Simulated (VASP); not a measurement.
A run of VASP 6.6.1 is set up as follows.

File INCAR:

```
SYSTEM = MgGa15O24
  ALGO = Normal
  EDIFF = 1E-7
  ENCUT = 520
  GGA = PE
  ISIF = 2
  ISMEAR = 0
  LASPH = .TRUE.
  LCHARG = .FALSE.
  LREAL = Auto
  LWAVE = .FALSE.
  NBANDS = 196
  NELECT = 342.0
  NELM = 80
  PREC = Accurate
  SIGMA = 0.02
```

File KPOINTS:

```
Automatic mesh
0
Gamma
  2 2 2
  0.5 0.5 0.5
```

Contents of POSCAR:

```
MgGa15O24
1.0
   -4.8290928131     -1.5416333309     -5.7151521872
   -6.2270641294      4.6248999927     -0.0062291728
    1.3979713164      6.1665333236     -5.7089230144
Mg Ga O
1 15 24
Direct
    0.6515992483      0.6656236420      0.6635275381
    0.8983046679      0.4180659344      0.4145056899
    0.1513588438      0.1637659120      0.1650139401
    0.4016472169      0.9147384013      0.9109386845
    0.5991408558      0.0845044336      0.0859563387
    0.8470088977      0.8334244391      0.8354049707
    0.0967399744      0.5854063279      0.5869229007
    0.3484342033      0.3333324216      0.3370206384
    0.4676470230      0.7133421843      0.3298208981
    0.7148292248      0.4669888177      0.0798766165
    0.9660916143      0.2156754072      0.8283790864
    0.2151662768      0.9650673656      0.5820072821
    0.7857300622      0.0324837268      0.4227071848
    0.0348427066      0.7845483226      0.1697620651
    0.2849839833      0.5328234464      0.9196776694
    0.5327712195      0.2855856076      0.6710383335
    0.4954285985      0.4886583074      0.7578540007
    0.7481384284      0.2418945260      0.5065435947
   -0.0003614099      0.9908494011      0.2565577382
    0.2494146005      0.7404544806      0.0059711293
    0.7503454433      0.2597743173      0.9930073996
    0.9979851162      0.0077265981      0.7449158788
    0.2515570421      0.7580977447      0.4938884558
    0.4979046913      0.5076288272      0.2426786588
    0.4111853159      0.9353386745      0.1528999723
    0.6605999127      0.6887615163      0.9085513642
    0.9208139143      0.4290874813      0.6484573900
    0.1622877244      0.1834959421      0.4013909971
    0.8457749887      0.8166924536      0.5983320977
    0.0891120170      0.5649062252      0.3460449899
    0.3373540022      0.3139656400      0.0996457417
    0.5869056557      0.0660545738      0.8492252226
    0.0704906284      0.5973766942      0.8207620346
    0.3227399594      0.3523459396      0.5657732576
    0.5743335946      0.1005212853      0.3173411632
    0.8237207066      0.8532888814      0.0664472072
    0.1762894176      0.1487155812      0.9342653473
    0.4216788224      0.9112098533      0.6822448578
    0.6821236507      0.6506750453      0.4219964560
    0.9278811603      0.3971036204      0.1826452080
```

Potentials or basis: VASP PAW PBE potentials, release 64 (Mg, Ga_d, O).

Run with:

```bash
$ cat potpaw_PBE.64/Mg/POTCAR potpaw_PBE.64/Ga_d/POTCAR potpaw_PBE.64/O/POTCAR > POTCAR
$ mpirun -np 1 vasp_std > vasp.out
```

Problem. Predict the largest force.

Solution. 0.064 eV/Å.

Forces on the atoms (eV/Å):
```
Mg   0.001  0.002 -0.007
Ga   0.009  0.003  0.002
Ga   0.010  0.000  0.001
Ga   0.009 -0.004  0.000
Ga  -0.009 -0.001 -0.001
Ga  -0.004 -0.004  0.000
Ga  -0.009  0.003 -0.004
Ga  -0.005  0.005 -0.002
Ga  -0.004  0.003 -0.017
Ga  -0.006  0.000  0.004
Ga  -0.009 -0.002  0.004
Ga   0.000 -0.002 -0.013
Ga   0.012 -0.001  0.001
Ga   0.003  0.000  0.004
Ga  -0.003 -0.002  0.003
Ga  -0.003  0.004  0.006
O   -0.061  0.001 -0.021
O   -0.002 -0.004 -0.008
O   -0.002  0.001 -0.005
O   -0.002  0.004 -0.010
O    0.004  0.002  0.006
O    0.005  0.000  0.006
O    0.006 -0.001  0.011
O    0.000 -0.003  0.006
O    0.012 -0.007  0.004
O    0.010 -0.036  0.032
O    0.007  0.036  0.033
O    0.007  0.006  0.002
O    0.044 -0.002  0.027
O   -0.010  0.001 -0.005
O   -0.010  0.002  0.005
O   -0.004 -0.001 -0.001
O    0.024  0.004 -0.013
O    0.017 -0.003 -0.014
O    0.014  0.000 -0.016
O    0.017 -0.003 -0.016
O   -0.017  0.002  0.012
O   -0.017 -0.042 -0.014
O   -0.019  0.041 -0.014
O   -0.018 -0.002  0.013
```

Caveat: the cell carries a net charge on a neutralising background, which shifts energy and pressure.

The PBE single point behind this (40 atoms in its input) needed 30 min (wall time) on one MPI rank of virtual AMD Turin. The host was shared, so the time is rough.
